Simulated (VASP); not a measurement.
Wanted: the native input for a VASP 6.6.1 run.

| Quantity | Value |
| --- | --- |
| Task | single point |
| Functional | PBEsol |
| Dispersion | D4 |
| Potentials or basis | VASP PAW PBE potentials, release 64 (S, Mo_sv) |
| Cutoff | 400 eV |
| k mesh | 12 × 12 × 1 |
| Occupations | gaussian, width 0.03 eV |
| Spin | no spin polarisation |
| Dipole correction | yes |
| Further INCAR settings | ALGO = Normal; EDIFF = 1e-06; NBANDS = 20; NELMDL = -8 |

The structure of MoS2 lies in POSCAR:

```
MoS2
1.0
    3.1251709143      0.0000000000      0.0000000000
   -1.5625854571      2.7064774029      0.0000000000
    0.0000000000      0.0000000000     30.0399999981
S Mo
2 1
Direct
    0.6666666667      0.3333333333      0.2329752569
    0.6666666667      0.3333333333      0.3369315341
    0.3333333333      0.6666666667      0.2849533955
```

The input as run:

INCAR

```
  PREC = Accurate
  ENCUT = 400
  EDIFF = 1E-6
  ISMEAR = 0
  SIGMA = 0.03
  LREAL = F
  LASPH = T
  NELM = 120
  ALGO = Normal
  ISIF = 2
  LWAVE = F
  LCHARG = F
  LDIPOL = T
  IDIPOL = 3
  DIPOL = 0.5 0.5 0.285
  GGA = PS
  IVDW = 13
  NBANDS = 20
  GGA_COMPAT = F
  NELMDL = -8
```

KPOINTS

```
regular mesh
0
Gamma
  12 12 1
```

Potentials or basis: VASP PAW PBE potentials, release 64 (S, Mo_sv).

Launch:

```bash
$ cat potpaw_PBE.64/S/POTCAR potpaw_PBE.64/Mo_sv/POTCAR > POTCAR
$ mpirun -np 1 vasp_std > vasp.out
```

It gave:

```json
{"Band gap on the k mesh": "1.87 eV", "Dispersion energy per atom": "-0.171 eV"}
```

Wall time 88 s on 1 thread of Intel Xeon 8481C, on a shared host, peak memory 0.29 GiB.
